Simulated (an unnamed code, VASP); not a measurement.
## One calculation of SiNi, two programs

```
Si Ni
1.0
     3.25831    0.00000    0.00000
     0.00000    4.70939    0.00000
     0.00000    0.00000   25.69349
Si Ni
8 8
Direct
  0.50000 0.14954 0.29459
  0.00000 0.84173 0.34956
  0.50000 0.15727 0.41116
  0.00000 0.84350 0.47024
  0.50000 0.15650 0.52976
  0.00000 0.84273 0.58884
  0.50000 0.15827 0.65044
  0.00000 0.85046 0.70541
  0.50000 0.64798 0.30014
  0.00000 0.33707 0.35338
  0.50000 0.66103 0.41172
  0.00000 0.34212 0.47039
  0.50000 0.65788 0.52961
  0.00000 0.33897 0.58828
  0.50000 0.66293 0.64662
  0.00000 0.35202 0.69986
```

Alike in both runs: functional PBE; k mesh 11 × 8 × 1; occupations gaussian, width 0.1 eV; no spin polarisation.

The unnamed code relaxed the structure, and its values are those at the end. VASP's run is a single point on that final structure, the one shown.

```csv
,VASP,unnamed code
version,VASP 6.6.1,unnamed code
potentials or method,"VASP PAW PBE potentials, release 64 (Si, Ni)","scalar-relativistic, plane waves, PAW"
plane-wave cutoff (eV),520,420
valence electrons in the cell,112,176
```

|  | VASP | unnamed code | unnamed code less VASP |
| --- | --- | --- | --- |
| gap on the k mesh at the Fermi level (eV) | none | none | - |
| rms of the force components (eV/Å) | 0.008 | 0.005 | -0.0024 |
| work function, face that differs most (eV) | 4.74 | 4.75 | +0.003 |

A gap of «none» marks a metal or a gap that the smearing closes. The functional is the same, so the differences come from potentials, cutoffs and numerics. VASP's potentials hold 112 valence electrons a cell and the unnamed code's 176, so a difference there can come from the potentials and not from the codes. The unnamed code's warnings: xc potential rough in thin density.

How long it took:

- unnamed code: 9.9 min of wall time on 2 threads of an Arm Neoverse V2, started by `dft run input.yaml --threads 2 --pin off --max-ram 5120MiB --backend cpu --events-out ev --progress --plain --runs-dir out`.

Each run was timed once on a shared host, so it is rough. The unnamed code's time covers its whole relaxation, of 5 steps. The unnamed code was a development build.
